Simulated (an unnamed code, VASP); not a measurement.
# Two plane-wave programs on Ir

```
CELL_PARAMETERS angstrom
0.00000 2.08048 1.62277
2.08048 0.00000 1.62277
2.08048 2.08048 0.00000
ATOMIC_POSITIONS crystal
Ir 0.00000 0.00000 0.00000
```

Alike in both runs: task single point; functional PBEsol; k mesh 30 × 30 × 30; occupations gaussian, width 0.15 eV; no spin polarisation.

|  | VASP | unnamed code |
| --- | --- | --- |
| version | VASP 6.6.1 | unnamed code |
| potentials or method | VASP PAW PBE potentials, release 64 (Ir_sv_GW) | scalar-relativistic, plane waves, PAW |
| plane-wave cutoff (eV) | 560 | 420 |
| valence electrons in the cell | 17 | 17 |

```tsv
	VASP	unnamed code	unnamed code less VASP
gap on the k mesh at the Fermi level (eV)	none	none	-
pressure (GPa)	8.1	9.9	+1.87
traceless stress, the component that is largest in VASP (GPa)	33.22	33.33	+0.106
```

VASP's potentials were made for PBE, not for PBEsol. A gap of «none» marks a metal or a gap that the smearing closes.

Neither program's run includes spin-orbit coupling.

Time and hardware:

|  | VASP | unnamed code |
| --- | --- | --- |
| wall time | not given | 44 s |
| run on | 1 core | 1 thread |
| processor | Intel Xeon Platinum 8259CL (Skylake/Cascade Lake) | Intel Xeon at 2.5 GHz (Skylake/Cascade Lake) |
| launch command | `mpirun -np 1 vasp_std > vasp.out` | `dft run input.yaml --threads 1 --pin off --max-ram 2560MiB --backend cpu --events-out ev --progress --plain --runs-dir out` |

Each run was timed once on a shared host, so it is rough. A run may also have computed things that aren't shown. The unnamed code was a development build.
